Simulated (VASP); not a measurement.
# WS3 in VASP: single point with PBE+D3(BJ)

Aim: the single point of WS3 with PBE+D3(BJ).

Everything below comes from runs of VASP 6.6.1. Logs are shortened: lines on timing, memory, paths and dates and some standing lists are left out, and cuts for length are marked.

**1. The cell of the first run**

The cell holds a slab with vacuum, 4 atoms: a = 3.160 Å, b = 3.160 Å, c = 18.652 Å, α = 90.00°, β = 90.00°, γ = 120.00°.

**2. Single point, PBE+D3(BJ), collinear spin**

INCAR

```
ALGO = Normal
DIPOL = 0.5 0.5 0.361
EDIFF = 1E-6
ENCUT = 400
GGA = PE
GGA_COMPAT = F
IDIPOL = 3
ISIF = 2
ISMEAR = 0
ISPIN = 2
IVDW = 12
LASPH = T
LCHARG = T
LDIPOL = T
LELF = T
LMAXMIX = 4
LORBIT = 11
LREAL = F
LVACPOTAV = T
LVHAR = T
LWAVE = F
MAGMOM = 0 0 0 2
NBANDS = 28
NELM = 200
NELMDL = -8
PREC = Accurate
SIGMA = 0.05
```

KPOINTS

```
k-points
0
Gamma
  9 9 1
```

POSCAR

```
WS3
1.0
    3.1595943651      0.0000000000      0.0000000000
   -1.5797971825      2.7362889858      0.0000000000
    0.0000000000      0.0000000000     18.6518813475
W S
1 3
Direct
    0.0000000000      0.0000000000      0.2989478954
    0.3333333333      0.6666666666      0.3834402125
    0.3333333333      0.6666666666      0.2144555783
    0.3333333333      1.1666666666      0.5453148136
```

Potentials or basis: VASP PAW PBE potentials, release 64 (W_sv, S).

Started as:

```sh
$ cat potpaw_PBE.64/W_sv/POTCAR potpaw_PBE.64/S/POTCAR > POTCAR
$ mpirun -np 1 vasp_std > vasp.out
```

OUTCAR:

```text
EDIFF = 1E-6
   ENCUT = 400
   GGA = PE
   ISIF = 2
   ISMEAR = 0
   ISPIN = 2
   IVDW = 12
   LASPH = T
   LORBIT = 11
   LREAL = F
   NELM = 200
   NELMDL = -8
   PREC = Accurate
 IVDW          = 12

 ion  position               nearest neighbor table
   1  0.000  0.000  0.299-   2 2.41   3 2.41   2 2.41   3 2.41   2 2.41   3 2.41
   2  0.333  0.667  0.383-   1 2.41   1 2.41   1 2.41
   3  0.333  0.667  0.214-   1 2.41   1 2.41   1 2.41
   4  0.333  0.167  0.545-

  LATTYP: Found a hexagonal cell.
 ALAT       =     3.1595943651
 C/A-ratio  =     5.9032518710

  Lattice vectors:

 A1 = (   3.1595943651,   0.0000000000,   0.0000000000)
 A2 = (  -1.5797971825,   2.7362889858,   0.0000000000)
 A3 = (   0.0000000000,   0.0000000000,  18.6518813475)

Analysis of symmetry for initial positions (statically):
=====================================================================
 Subroutine PRICEL returns:
 Original cell was already a primitive cell.

 Routine SETGRP: Setting up the symmetry group for a
 hexagonal supercell.

 Subroutine GETGRP returns: Found  2 space group operations
 (whereof  2 operations were pure point group operations)
 out of a pool of 24 trial point group operations.

The static configuration has the point symmetry C_1h.

Analysis of symmetry for dynamics (positions and initial velocities):
=====================================================================
 Subroutine PRICEL returns:
 Original cell was already a primitive cell.

 Routine SETGRP: Setting up the symmetry group for a
 hexagonal supercell.

 Subroutine GETGRP returns: Found  2 space group operations
 (whereof  2 operations were pure point group operations)
 out of a pool of 24 trial point group operations.

The dynamic configuration has the point symmetry C_1h.

Analysis of structural, dynamic, and magnetic symmetry:
=====================================================================
 Subroutine PRICEL returns:
 Original cell was already a primitive cell.

 Routine SETGRP: Setting up the symmetry group for a
 hexagonal supercell.

 Subroutine GETGRP returns: Found  2 space group operations
 (whereof  2 operations were pure point group operations)
 out of a pool of 24 trial point group operations.

The overall configuration has the point symmetry C_1h.

 Subroutine INISYM returns: Found  2 space group operations
 (whereof  2 operations are pure point group operations),
 and found     1 'primitive' translations

----------------------------------------------------------------------------------------

                                     Primitive cell

  volume of cell :     161.2560

  direct lattice vectors                    reciprocal lattice vectors
     3.159594365  0.000000000  0.000000000     0.316496323  0.182729238  0.000000000
    -1.579797182  2.736288986  0.000000000     0.000000000  0.365458475  0.000000000
     0.000000000  0.000000000 18.651881348     0.000000000  0.000000000  0.053613895

  length of vectors
     3.159594365  3.159594365 18.651881348     0.365458475  0.365458475  0.053613895

  position of ions in fractional coordinates (direct lattice)
     0.000000000  0.000000000  0.298947895
     0.333333333  0.666666667  0.383440212
     0.333333333  0.666666667  0.214455578
     0.333333333  0.166666667  0.545314814

  ion indices of the primitive-cell ions
   primitive index   ion index
                 1           1
                 2           2
                 3           3
                 4           4

----------------------------------------------------------------------------------------

 KPOINTS: k-points

Automatic generation of k-mesh.
 Grid dimensions read from file:
 generate k-points for:    9    9    1

 Generating k-lattice:

  Cartesian coordinates                     Fractional coordinates (reciprocal lattice)
     0.035166258  0.020303249  0.000000000     0.111111111  0.000000000  0.000000000
     0.000000000  0.040606497  0.000000000     0.000000000  0.111111111  0.000000000
     0.000000000  0.000000000  0.053613895     0.000000000  0.000000000  1.000000000

  Length of vectors
     0.040606497  0.040606497  0.053613895

  Shift w.r.t. Gamma in fractional coordinates (k-lattice)
     0.000000000  0.000000000  0.000000000

 Subroutine IBZKPT returns following result:
 ===========================================

 Found     25 irreducible k-points:

 Following reciprocal coordinates:
            Coordinates               Weight
  0.000000  0.000000  0.000000      1.000000
  0.111111  0.000000  0.000000      2.000000
  0.000000  0.111111  0.000000      4.000000
  0.222222 -0.000000  0.000000      2.000000
  0.000000  0.222222  0.000000      4.000000
  0.333333 -0.000000  0.000000      2.000000
[... 16 lines left out ...]
 -0.222222 -0.444444  0.000000      4.000000
  0.444444  0.333333  0.000000      4.000000
   k-points           NKPTS =     25   k-points in BZ     NKDIM =     25   number of bands    NBANDS=     28
   number of dos      NEDOS =    301   number of ions     NIONS =      4
   total plane-waves  NPLWV =  72576
   dimension x,y,z NGX =    24 NGY =   24 NGZ =  126
   dimension x,y,z NGXF=    48 NGYF=   48 NGZF=  252
   ions per type =               1   3
   NGX,Y,Z   is equivalent  to a cutoff of  12.63, 12.63, 11.23 a.u.
   NGXF,Y,Z  is equivalent  to a cutoff of  25.26, 25.26, 22.46 a.u.
 SYSTEM =  unknown system
   PREC   = accura    normal or accurate (medium, high low for compatibility)
   ISTART =      0    job   : 0-new  1-cont  2-samecut
   ICHARG =      2    charge: 1-file 2-atom 10-const
   ISPIN  =      2    spin polarized calculation?
   LNONCOLLINEAR =      F non collinear calculations
   LSORBIT =      F    spin-orbit coupling
   LASPH  =      T    aspherical Exc in radial PAW
   ENCUT  =  400.0 eV  29.40 Ry    5.42 a.u.   5.15  5.15 30.42*2*pi/ulx,y,z
   NELM   =    200;   NELMIN=  2; NELMDL= -8     # of ELM steps
   EDIFF  = 0.1E-05   stopping-criterion for ELM
   LREAL  =      F    real-space projection
[... 7 lines left out ...]
   TEBEG  =    0.0;   TEEND  =   0.0 temperature during run
   PSTRESS=    0.0 pullay stress
   NELECT =      32.0000    total number of electrons
   NUPDOWN=      -1.0000    fix difference up-down
   EMIN   =  10.00;   EMAX   =-10.00  energy-range for DOS
   EFERMI =   0.00;   METHOD = LEGACY
   ISMEAR =     0;   SIGMA  =   0.05  broadening in eV -4-tet -1-fermi 0-gaus
   EFERMI_NEDOS =   21; number of points for ismear=-14 and -15
   IALGO  =     38    algorithm
   IMIX   =      4    mixing-type and parameters
     AMIX     =   0.40;   BMIX     =  1.00
     AMIX_MAG =   1.60;   BMIX_MAG =  1.00
  volume/ion in A,a.u.               =      40.31       272.05
  Fermi-wavevector in a.u.,A,eV,Ry     =   0.954889  1.804478 12.405966  0.911813
  Thomas-Fermi vector in A             =   2.083677
   LORBIT       =     11    0 simple, 1 ext, 2 COOP (PROOUT), +10 PAW based schemes
   GGA     = PE    functional components
   LHFCALC =     F    Hartree Fock is set to
   AEXX    =    0.0000 exact exchange contribution
   IVDW    =    12    specifies the selected vdW correction
   LEPSILON=     F    determine dielectric tensor
   LRPA    =     F    only Hartree local field effects (RPA)
 spin polarized calculation
 Gauss-broadening in eV      SIGMA  =   0.05
  energy-cutoff  :      400.00
  volume of cell :      161.26
 maximum number of plane-waves:      2946
 NGX is ok and might be reduce to    24
   NGX = 11   NGY = 11   NGZ = 61

 dipolmoment           0.000000      0.000000     -0.099146 electrons x Angstroem

 number of electron      31.9999997 magnetization       0.7334144

 dipolmoment           0.000000      0.000000      0.057275 electrons x Angstroem

 Free energy of the ion-electron system (eV)
  ---------------------------------------------------
  ext. energy  EPLUGINS =         0.00000000
  ---------------------------------------------------
  free energy    TOTEN  =       -25.79040360 eV

  energy without entropy =      -25.78699421  energy(sigma->0) =      -25.78869890

 E-fermi :  -0.5790     XC(G=0):  -5.5688

 val. band max:       -0.5808491882   @ k =   0.0000   0.1111   0.0000
 cond. band min:      -0.5668088072   @ k =   0.0000   0.0000   0.0000
 fundamental gap:      0.0140403810
 Fermi energy:        -0.5789577909

 spin component 1

 k-point     1 :       0.0000    0.0000    0.0000
  band No.  band energies     occupation
      1     -74.7038      1.00000
      2     -38.9733      1.00000
      3     -38.7756      1.00000
      4     -38.7727      1.00000
      5     -15.5082      1.00000
      6     -13.9161      1.00000
[... 20 lines left out ...]
     27       8.5403      0.00000
[... 691 lines left out ...]
      6     -12.9945      1.00000
[... 20 lines left out ...]
     27       9.6118      0.00000
     28      10.1091      0.00000

 [... further k-points ...]

 spin component 2

 k-point     1 :       0.0000    0.0000    0.0000
  band No.  band energies     occupation
      1     -74.6889      1.00000
      2     -38.9444      1.00000
      3     -38.7591      1.00000
      4     -38.7581      1.00000
      5     -15.4950      1.00000
      6     -13.8861      1.00000
[... 20 lines left out ...]
     27       8.6108      0.00000
[... 691 lines left out ...]
      6     -12.9799      1.00000
[... 20 lines left out ...]
     27       9.6992      0.00000
     28      10.3142      0.00000

 [... further k-points ...]

------------------------ aborting loop because EDIFF is reached ----------------------------------------

 Edisp (eV)   -1.23773

 E8    (eV) :    -0.5320

  FORCE on cell =-STRESS in cart. coord.  units (eV):
  Direction    XX          YY          ZZ          XY          YZ          ZX
  --------------------------------------------------------------------------------------
  -------------------------------------------------------------------------------------
  Total      -2.97217    -2.83231    -0.16696    -0.12112     0.03734     0.06467
  in kB     -29.53035   -28.14077    -1.65889    -1.20341     0.37097     0.64254
  external pressure =      -19.78 kB  Pullay stress =        0.00 kB

 VOLUME and BASIS-vectors are now :
 -----------------------------------------------------------------------------
  energy-cutoff  :      400.00
  volume of cell :      161.26
      direct lattice vectors                 reciprocal lattice vectors
     3.159594365  0.000000000  0.000000000     0.316496323  0.182729238  0.000000000
    -1.579797182  2.736288986  0.000000000     0.000000000  0.365458475  0.000000000
     0.000000000  0.000000000 18.651881348     0.000000000  0.000000000  0.053613895

 POSITION                                       TOTAL-FORCE (eV/Angst)
 -----------------------------------------------------------------------------------
      0.00000      0.00000      5.57594        -0.001118     -0.000645      0.089423
      0.00000      1.82419      7.15188        -0.008817     -0.005091     -0.084630
      0.00000      1.82419      4.00000        -0.005331     -0.003078     -0.007226
      0.78990      0.45605     10.17115         0.015266      0.008814      0.002433
 -----------------------------------------------------------------------------------
    total drift:                               -0.000017     -0.000010      0.000037

  FREE ENERGIE OF THE ION-ELECTRON SYSTEM (eV)
  ---------------------------------------------------
  free  energy   TOTEN  =       -27.0281309284 eV

  energy  without entropy=      -27.0247215324  energy(sigma->0) =      -27.02642623

 vacuum level on the upper side and lower side of the slab         6.159         4.963

 total charge

# of ion       s       p       d       tot
------------------------------------------
    1        2.321   6.330   3.375  12.025
    2        1.368   2.342   0.000   3.710
    3        1.358   2.365   0.000   3.723
    4        1.419   2.018   0.000   3.436
--------------------------------------------------
tot          6.466  13.055   3.375  22.895

 magnetization (x)

# of ion       s       p       d       tot
------------------------------------------
    1        0.001   0.001   0.031   0.034
    2        0.003   0.014   0.000   0.017
    3        0.000   0.001   0.000   0.001
    4        0.013   0.404   0.000   0.416
--------------------------------------------------
tot          0.017   0.420   0.031   0.468
```

Run time: 4.8 min. Hardware: 1 thread of Intel Xeon Platinum 8488C (Sapphire Rapids), shared host; peak memory 0.37 GiB.

Results:

```yaml
Free_energy: -27.0281 eV
Largest_force: 0.089 eV/Å
Net_moment: 0.73 μB per cell
Site_moments: W +0.03; S +0.02, +0.00, +0.42 μB
Valence_electrons_inside_the_program's_atomic_spheres: W 12.03; S 3.71, 3.72, 3.44
Dispersion_energy_per_atom: -0.309 eV
```

Forces on the atoms (eV/Å):
```
W   -0.001 -0.001  0.089
S   -0.009 -0.005 -0.085
S   -0.005 -0.003 -0.007
S    0.015  0.009  0.002
```

Caveat: a moment this small can come from the mesh or the smearing; spin-orbit coupling is left out, which moves the levels of the heavy elements.
